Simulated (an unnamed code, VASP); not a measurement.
**One calculation of Li, two programs**

Contents of INCAR:

```
SYSTEM = Li
  PREC = Accurate
  ENCUT = 750
  EDIFF = 1E-6
  ISMEAR = -1
  SIGMA = 0.05
  LREAL = .False.
  LASPH = .True.
  NELM = 120
  ALGO = Normal
  ISIF = 2
  LWAVE = .False.
  LCHARG = .False.
  GGA = PE
  NBANDS = 8
  GGA_COMPAT = .False.
```

File KPOINTS:

```
regular mesh
0
Gamma
  9 9 9
  0 0 0
```

POSCAR

```
Li
1.0
   -1.6844640000      1.6844640000      1.7546500000
    1.6844640000     -1.6844640000      1.7546500000
    1.6844640000      1.6844640000     -1.7546500000
Li
1
Direct
    0.0000000000      0.0000000000      0.0000000000
```

The input input.yaml:

```yaml
crystal:
  lattice:
    - [-1.684464, 1.684464, 1.75465]
    - [1.684464, -1.684464, 1.75465]
    - [1.684464, 1.684464, -1.75465]
  atoms:
    - { symbol: Li, position: [0.0, 0.0, 0.0] }
hamiltonian:
  xc: pbe
  pseudopotentials: { kind: paw }
kpoints:
  mp_grid: { grid: [9, 9, 9] }
  band_path:
    path:
      - [[0.0, 0.0, 0.0], [0.0, 0.0, 0.5], [-0.4608, 0.4608, 0.5], [-0.4804, 0.4804, 0.4804], [0.0, 0.0, 0.0], [0.5, 0.5, -0.5], [0.4804, 0.5196, -0.4804], [0.0, 0.5, 0.0], [0.25, 0.25, 0.25], [0.5, 0.5, -0.4608], [0.5, 0.5, -0.5]]
      - [[0.0, 0.0, 0.5], [0.25, 0.25, 0.25]]
    npoints: 14
scf:
  occupations: { method: fermi_dirac, width: 0.05 }
  n_extra_bands: 6
output:
  forces: true
  stress: true
  eigenvalues: true
  fatbands: true
```

Alike in both runs: functional PBE; k mesh 9 × 9 × 9; occupations fermi-dirac, width 0.05 eV; no spin polarisation.

|  | VASP | unnamed code |
| --- | --- | --- |
| version | VASP 6.6.1 | unnamed code |
| potentials or method | VASP PAW PBE potentials, release 64 (Li_sv) | unnamed-code PAW |
| plane-wave cutoff (eV) | 750 | 420 |
| valence electrons in the cell | 3 | 3 |
| task | single point | band structure |

VASP gave:

```
gap on the k mesh at the Fermi level (eV)                     : none
pressure (GPa)                                                : 0.1
traceless stress, the component that is largest in VASP (GPa) : 0.11
```

Q: What did the unnamed code give for the same quantities?

A: gap on the k mesh at the Fermi level (eV): none; pressure (GPa): 0.2; traceless stress, the component that is largest in VASP (GPa): 0.11.

A gap of «none» marks a metal or a gap that the smearing closes.

Time and hardware:

|  | VASP | unnamed code |
| --- | --- | --- |
| wall time | not given | 1 s |
| run on | 1 core | 2 threads |
| processor | Intel Xeon 8259CL | Arm Neoverse V1 |
| launch command | `mpirun -np 1 vasp_std > vasp.out` | `dft run input.yaml --threads 2 --pin off --max-ram 5632MiB --backend cpu --events-out ev --progress --plain --runs-dir out` |

Each run was timed once on a host shared with other jobs, which can slow it. A time includes anything else that the run computed. The unnamed code was a development build.
